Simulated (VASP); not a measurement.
# Si (a cell with a defect) in VASP: single point with LDA

Aim: the single point of Si (a cell with a defect) with LDA.

Everything below comes from runs of VASP 6.6.1. Logs are shortened: lines on timing, memory, paths and dates and some standing lists are left out, and cuts for length are marked.

## Step 1: The cell of the first run

The cell holds a defect, 63 atoms: a = 10.860 Å, b = 10.860 Å, c = 10.860 Å, α = 90.00°, β = 90.00°, γ = 90.00°.

## Step 2: Single point, LDA, collinear spin

INCAR

```
SYSTEM = Si
PREC     = Accurate       ! precision mode
ENCUT    = 520            ! plane-wave cutoff, eV
EDIFF    = 1E-6           ! SCF threshold, eV
ISMEAR   = 0              ! smearing method
SIGMA    = 0.02           ! smearing width, eV
LREAL    = Auto         
LASPH    = .TRUE.         ! aspherical terms in the spheres
NELM     = 150            ! most SCF steps
ALGO     = Normal         ! electronic algorithm
ISIF     = 2              ! what is computed and relaxed
LWAVE    = .FALSE.        ! write WAVECAR
LCHARG   = .FALSE.        ! write CHGCAR
ISPIN    = 2              ! spin polarisation
MAGMOM   = 0 0 0 0 0 0 0 0 0 0 0 0 0 0 0 0 0 0 0 0 0 0 0 0 0 0 0 0.1 0 0 0 0 0 0 0 0 0 0 0 0 0 0 0 0 0 0 0 0 0 0 0 0 0 0 0 0 0 0 0 0 0 0 0 ! initial moments
LORBIT   = 11             ! projections on sites
GGA      = CA             ! functional
NBANDS   = 167            ! bands
NELECT   = 251.0
```

KPOINTS

```
Automatic mesh
0
G
  1 1 1
  0 0 0
```

POSCAR

```
Si
1.0
   10.8600000000      0.0000000000      0.0000000000
    0.0000000000     10.8600000000      0.0000000000
    0.0000000000      0.0000000000     10.8600000000
Si
63
Direct
    0.4982587477      0.0028214549      0.0018473297
    0.6167509208      0.1329911602      0.1275882136
    0.7469537753      0.2514233886      0.0017318600
    0.8752481584      0.3746650092      0.1251559853
    0.7480480663      0.0020160221      0.2486459484
    0.8753245856      0.1232580110      0.3767629834
   -0.0010908840     -0.0005862799     -0.0010307551
    0.1244966851      0.1246473297      0.1247114180
    0.2473543278      0.2639134438      0.0134772560
    0.3298147330      0.4199763352      0.1673325046
    0.4862627072      0.5023472376      0.0132281768
    0.6250302947      0.6252750460      0.1248232965
    0.7501822284      0.7509253223     -0.0010948435
    0.8776562615      0.8719372007      0.1257648250
    0.2503251381     -0.0002118785      0.2494281768
    0.3754123389      0.1241014733      0.3754030387
    0.4852152855      0.2646660221      0.2526191529
    0.6256777164      0.3744913444      0.3753634438
    0.7501294659      0.4995790055      0.2494741252
    0.8785169429      0.6223110497      0.3726383057
    0.5012209945     -0.0007234807      0.5004956722
    0.6241395948      0.1255169429      0.6271195212
    0.7503771639      0.2485037753      0.5004033149
    0.8765740331      0.3733474217      0.6247603131
    0.7499520258     -0.0000025783      0.7493695212
    0.8722198895      0.1250631676      0.8763993554
   -0.0006643646      0.4992125230     -0.0016043278
    0.1392377532      0.6103111418      0.1216673112
    0.2505119705      0.7503419890     -0.0015380295
    0.3750319521      0.8743724678      0.1252297422
    0.0008525783      0.2492047882      0.2490993554
    0.1353992634      0.3721009208      0.3661001842
    0.3776582873      0.6139084715      0.3658041436
    0.5006602210      0.7490450276      0.2492723757
    0.6265771639      0.8746462247      0.3766383057
    0.0012725599     -0.0037216390      0.4981674954
    0.1231046041      0.1236918048      0.6242589319
    0.2515145488      0.2490256906      0.4999433702
    0.3756127993      0.3741656538      0.6261342541
    0.5008714549      0.4983980663      0.5001171271
    0.6260396869      0.6266859116      0.6243558011
    0.7533581952      0.7486471455      0.4981578269
    0.8756917127      0.8739852670      0.6252306630
    0.2500132597      0.0024208103      0.7511131676
    0.3725495396      0.1322540516      0.8831176796
    0.4990790055      0.2507442910      0.7537065378
    0.6177776243      0.3772271639      0.8828498158
    0.7476964088      0.5000904236      0.7510421731
    0.8744799263      0.6262925414      0.8740535912
    0.0091073665      0.7407396869      0.2470225599
    0.1276446593      0.8712581952      0.3724996317
    0.0063826888      0.4971138122      0.4937256906
    0.1266878453      0.6231515654      0.6221035912
    0.2527991713      0.7432400552      0.4934825967
    0.3761711786      0.8729879374      0.6247465009
   -0.0004013812      0.2476732965      0.7505494475
    0.1244925414      0.3748576427      0.8747225599
    0.2501190608      0.4997508287      0.7495402394
    0.3749546961      0.6252913444      0.8748604972
    0.5021224678      0.7503208103      0.7506176796
    0.6246545120      0.8777326888      0.8763428177
    0.0013426335      0.7485915285      0.7479304788
    0.1236308471      0.8753790055      0.8739633517
```

Potentials or basis: VASP PAW LDA potentials, release 64 (Si).

Command:

```sh
cat potpaw_LDA.64/Si/POTCAR > POTCAR
mpirun -np 1 vasp_gam > vasp.out
```

OUTCAR:

```text
SYSTEM = Si
   PREC = Accurate
   ENCUT = 520
   EDIFF = 1E-6
   ISMEAR = 0
   LREAL = Auto
   LASPH = .TRUE.
   NELM = 150
   ISIF = 2
   ISPIN = 2
   LORBIT = 11
   GGA = CA
   NELECT = 251.0

 ion  position               nearest neighbor table
   1  0.498  0.003  0.002-  45 2.35   2 2.35  30 2.35  61 2.36
   2  0.617  0.133  0.128-   1 2.35   3 2.35   5 2.41  17 2.43
   3  0.747  0.251  0.002-  47 2.35   2 2.35   4 2.35  26 2.36
   4  0.875  0.375  0.125-  19 2.35  31 2.35   3 2.35  27 2.35
   5  0.748  0.002  0.249-   6 2.36  35 2.36  14 2.40   2 2.41
   6  0.875  0.123  0.377-  23 2.34  36 2.35   5 2.36  31 2.38
   7  0.999  0.999  0.999-  63 2.34  26 2.35  14 2.36   8 2.36
   8  0.124  0.125  0.125-  31 2.34   9 2.35  15 2.35   7 2.36
   9  0.247  0.264  0.013-  57 2.35   8 2.35  45 2.43  10 2.54
  10  0.330  0.420  0.167-   9 2.54  11 2.55  17 2.56  28 2.97  33 3.06  32 3.06
  11  0.486  0.502  0.013-  59 2.35  12 2.35  47 2.43  10 2.55
  12  0.625  0.625  0.125-  34 2.34  11 2.35  19 2.35  13 2.36
  13  0.750  0.751  0.999-  49 2.34  61 2.35  14 2.35  12 2.36
  14  0.878  0.872  0.126-  13 2.35   7 2.36   5 2.40  50 2.41
  15  0.250  1.000  0.249-  30 2.35  51 2.35  16 2.35   8 2.35
  16  0.375  0.124  0.375-  38 2.34  17 2.35  15 2.35  21 2.36
[... 45 lines left out ...]
  62  0.001  0.749  0.748-  43 2.34  63 2.35  49 2.35  53 2.36
  63  0.124  0.875  0.874-   7 2.34  62 2.35  44 2.36  29 2.36

  LATTYP: Found a simple cubic cell.
 ALAT       =    10.8600000000

  Lattice vectors:

 A1 = (  10.8600000000,   0.0000000000,   0.0000000000)
 A2 = (   0.0000000000,  10.8600000000,   0.0000000000)
 A3 = (   0.0000000000,   0.0000000000,  10.8600000000)

Analysis of symmetry for initial positions (statically):
=====================================================================
 Subroutine PRICEL returns:
 Original cell was already a primitive cell.

 Routine SETGRP: Setting up the symmetry group for a
 simple cubic supercell.

 Subroutine GETGRP returns: Found  1 space group operations
 (whereof  1 operations were pure point group operations)
 out of a pool of 48 trial point group operations.

The static configuration has the point symmetry C_1 .

Analysis of symmetry for dynamics (positions and initial velocities):
=====================================================================
 Subroutine PRICEL returns:
 Original cell was already a primitive cell.

 Routine SETGRP: Setting up the symmetry group for a
 simple cubic supercell.

 Subroutine GETGRP returns: Found  1 space group operations
 (whereof  1 operations were pure point group operations)
 out of a pool of 48 trial point group operations.

The dynamic configuration has the point symmetry C_1 .

Analysis of structural, dynamic, and magnetic symmetry:
=====================================================================
 Subroutine PRICEL returns:
 Original cell was already a primitive cell.

 Routine SETGRP: Setting up the symmetry group for a
 simple cubic supercell.

 Subroutine GETGRP returns: Found  1 space group operations
 (whereof  1 operations were pure point group operations)
 out of a pool of 48 trial point group operations.

The overall configuration has the point symmetry C_1 .

 Subroutine INISYM returns: Found  1 space group operations
 (whereof  1 operations are pure point group operations),
 and found     1 'primitive' translations

----------------------------------------------------------------------------------------

                                     Primitive cell

  volume of cell :    1280.8241

  direct lattice vectors                    reciprocal lattice vectors
[... 187 lines left out ...]
   EDIFFG = 0.1E-04   stopping-criterion for IOM
   NSW    =      0    number of steps for IOM
   IBRION =     -1    ionic relax: 0-MD 1-quasi-New 2-CG
   NFREE  =      0    steps in history (QN), initial steepest desc. (CG)
   ISIF   =      2    stress and relaxation
   ISYM   =      2    0-nonsym 1-usesym 2-fastsym
   POTIM  = 0.5000    time-step for ionic-motion
   TEBEG  =    0.0;   TEEND  =   0.0 temperature during run
   PSTRESS=    0.0 pullay stress
   NELECT =     251.0000    total number of electrons
   NUPDOWN=      -1.0000    fix difference up-down
   EMIN   =  10.00;   EMAX   =-10.00  energy-range for DOS
   EFERMI =   0.00;   METHOD = LEGACY
   ISMEAR =     0;   SIGMA  =   0.02  broadening in eV -4-tet -1-fermi 0-gaus
   EFERMI_NEDOS =   21; number of points for ismear=-14 and -15
   IALGO  =     38    algorithm
   IMIX   =      4    mixing-type and parameters
     AMIX     =   0.40;   BMIX     =  1.00
     AMIX_MAG =   1.60;   BMIX_MAG =  1.00
  volume/ion in A,a.u.               =      20.33       137.20
  Fermi-wavevector in a.u.,A,eV,Ry     =   0.950903  1.796946 12.302614  0.904217
  Thomas-Fermi vector in A             =   2.079323
   LORBIT       =     11    0 simple, 1 ext, 2 COOP (PROOUT), +10 PAW based schemes
   GGA     = CA    functional components
   LHFCALC =     F    Hartree Fock is set to
   AEXX    =    0.0000 exact exchange contribution
   IVDW    =     0    specifies the selected vdW correction
   LEPSILON=     F    determine dielectric tensor
   LRPA    =     F    only Hartree local field effects (RPA)
 spin polarized calculation
 Gauss-broadening in eV      SIGMA  =   0.02
  energy-cutoff  :      520.00
  volume of cell :     1280.82
 maximum number of plane-waves:     17229
 NGX is ok and might be reduce to    84

 number of electron     250.9999995 magnetization       1.0000079

 Free energy of the ion-electron system (eV)
  ---------------------------------------------------
  ext. energy  EPLUGINS =         0.00000000
  ---------------------------------------------------
  free energy    TOTEN  =      -371.09408519 eV

  energy without entropy =     -371.09102444  energy(sigma->0) =     -371.09255481

 E-fermi :   6.0671     XC(G=0):  -9.5347

 val. band max:        6.0442431046   @ k =   0.0000   0.0000   0.0000
 cond. band min:       6.0899492869   @ k =   0.0000   0.0000   0.0000
 fundamental gap:      0.0457061823
 Fermi energy:         6.0670930458

 spin component 1

 k-point     1 :       0.0000    0.0000    0.0000
  band No.  band energies     occupation
      1      -6.2302      1.00000
      2      -5.1940      1.00000
      3      -5.1851      1.00000
      4      -5.1601      1.00000
      5      -5.1589      1.00000
      6      -5.1270      1.00000
[... 129 lines left out ...]
    136       6.7287      0.00000
    137       6.7639      0.00000
 Fermi energy:         6.0670930458

 spin component 2

 k-point     1 :       0.0000    0.0000    0.0000
  band No.  band energies     occupation
      1      -6.2184      1.00000
      2      -5.1830      1.00000
      3      -5.1698      1.00000
      4      -5.1486      1.00000
      5      -5.1480      1.00000
      6      -5.1192      1.00000
[... 129 lines left out ...]
    136       6.7386      0.00000
    137       6.7755      0.00000
 [bands above 137 left out]

------------------------ aborting loop because EDIFF is reached ----------------------------------------

  FORCE on cell =-STRESS in cart. coord.  units (eV):
  Direction    XX          YY          ZZ          XY          YZ          ZX
  --------------------------------------------------------------------------------------
  -------------------------------------------------------------------------------------
  Total      -27.3816368    -27.5305581    -25.5357835      3.1482260     -4.4165688      4.7398063
  in kB      -34.2515723    -34.4378573    -31.9426023      3.9381024     -5.5246670      5.9290034
  external PRESSURE =     -33.5440106 kB  Pullay stress =       0.0000000 kB

 VOLUME and BASIS-vectors are now :
 -----------------------------------------------------------------------------
  energy-cutoff  :      520.00
  volume of cell :     1280.82
      direct lattice vectors                 reciprocal lattice vectors
    10.860000000  0.000000000  0.000000000     0.092081031  0.000000000  0.000000000
     0.000000000 10.860000000  0.000000000     0.000000000  0.092081031  0.000000000
     0.000000000  0.000000000 10.860000000     0.000000000  0.000000000  0.092081031

 POSITION                                       TOTAL-FORCE (eV/Angst)
 -----------------------------------------------------------------------------------
      5.41109      0.03064      0.02006         0.004121     -0.000242     -0.000765
      6.69791      1.44428      1.38561         0.001130     -0.002419     -0.004348
      8.11192      2.73046      0.01881        -0.000294     -0.002180      0.000419
      9.50520      4.06886      1.35919        -0.005982      0.006133     -0.002454
      8.12380      0.02189      2.70029        -0.003105      0.003625     -0.002734
      9.50602      1.33858      4.09165        -0.004411      0.003824      0.009282
[... 55 lines left out ...]
      0.01458      8.12970      8.12252        -0.000074     -0.000592      0.002358
      1.34263      9.50662      9.49124        -0.009166      0.002605      0.005699
 -----------------------------------------------------------------------------------
    total drift:                               -0.002485      0.006953      0.013119

  FREE ENERGIE OF THE ION-ELECTRON SYSTEM (eV)
  ---------------------------------------------------
  free  energy   TOTEN  =      -371.0940851865 eV

  energy  without entropy=     -371.0910244428  energy(sigma->0) =     -371.09255481

 total charge

# of ion       s       p       d       tot
------------------------------------------
    1        0.746   0.959   0.000   1.704
    2        0.751   0.925   0.000   1.676
    3        0.746   0.959   0.000   1.704
    4        0.745   0.962   0.000   1.707
    5        0.754   0.924   0.000   1.678
    6        0.751   0.946   0.000   1.697
[... 55 lines left out ...]
   62        0.746   0.958   0.000   1.704
   63        0.749   0.951   0.000   1.700
--------------------------------------------------
tot         47.306  59.227   0.000 106.533

 magnetization (x)

# of ion       s       p       d       tot
------------------------------------------
    1        0.000   0.002   0.000   0.003
    2        0.000   0.002   0.000   0.002
    3        0.000   0.002   0.000   0.003
    4       -0.000  -0.000   0.000  -0.000
    5        0.000   0.002   0.000   0.002
    6        0.001   0.005   0.000   0.006
[... 55 lines left out ...]
   62        0.000   0.002   0.000   0.002
   63        0.000   0.011   0.000   0.011
--------------------------------------------------
tot          0.058   0.321   0.000   0.380
```

Run time: 13 min. Hardware: 1 thread of Intel Xeon 8481C, shared host; peak memory 0.88 GiB.

What came out:

```yaml
Free_energy: -371.0941 eV
Largest_force: 0.424 eV/Å
Net_moment: 1.00 μB per cell
Site_moments: Si +0.00, -0.00, +0.01, +0.02, +0.07, +0.03 (each value once) μB
Valence_electrons_inside_the_program's_atomic_spheres: Si 1.70, 1.68, 1.71, 1.66, 1.52, 1.65, 1.64 (each value once)
```

Forces in eV/Å, atoms in the order of the input:
```
Si   0.004  0.000 -0.001
Si   0.001 -0.002 -0.004
Si   0.000 -0.002  0.000
Si  -0.006  0.006 -0.002
Si  -0.003  0.004 -0.003
Si  -0.004  0.004  0.009
Si   0.001  0.002  0.010
Si  -0.002  0.002 -0.006
Si   0.001 -0.015 -0.010
Si   0.237 -0.229 -0.267
Si   0.007 -0.003 -0.004
Si  -0.001  0.003 -0.006
Si  -0.001 -0.001  0.011
Si  -0.007  0.009 -0.004
Si  -0.002  0.003  0.001
Si   0.001  0.006 -0.004
Si   0.006 -0.008 -0.003
Si  -0.007 -0.001 -0.004
Si  -0.004  0.001  0.000
Si  -0.009  0.005  0.000
Si  -0.010  0.006 -0.003
Si  -0.004  0.005 -0.002
Si  -0.006  0.011 -0.004
Si  -0.015 -0.001  0.011
Si  -0.001 -0.001 -0.002
Si   0.002  0.003  0.002
Si  -0.003 -0.002  0.001
Si  -0.027  0.026  0.008
Si   0.003  0.004  0.000
Si  -0.003  0.005 -0.001
Si   0.005  0.009 -0.004
Si  -0.062  0.003  0.070
Si  -0.003  0.058  0.066
Si  -0.006 -0.003 -0.003
Si  -0.004  0.003  0.008
Si   0.002  0.001 -0.003
Si  -0.009  0.002  0.003
Si  -0.001  0.007  0.004
Si   0.002  0.000  0.006
Si  -0.003  0.002  0.007
Si  -0.003  0.008  0.002
Si   0.000 -0.002 -0.003
Si  -0.002  0.002  0.001
Si   0.004  0.002  0.006
Si   0.001 -0.001  0.000
Si   0.001 -0.002  0.005
Si  -0.001 -0.002  0.001
Si  -0.002 -0.004  0.006
Si  -0.004  0.009  0.006
Si  -0.015  0.013  0.005
Si  -0.005  0.007  0.002
Si  -0.020  0.003  0.022
Si  -0.005  0.005  0.014
Si  -0.006  0.022  0.025
Si   0.002  0.016  0.008
Si   0.000  0.007  0.004
Si  -0.003 -0.006 -0.001
Si   0.000 -0.001  0.005
Si   0.008  0.004 -0.001
Si  -0.007  0.000  0.003
Si  -0.002 -0.003  0.002
Si   0.000 -0.001  0.002
Si  -0.009  0.003  0.006
```

Caveat: the k points lie up to 0.58 Å⁻¹ apart; the cell carries a net charge on a neutralising background, which shifts energy and pressure; the cell is charged against a uniform background, so pressure and absolute levels hang on convention.
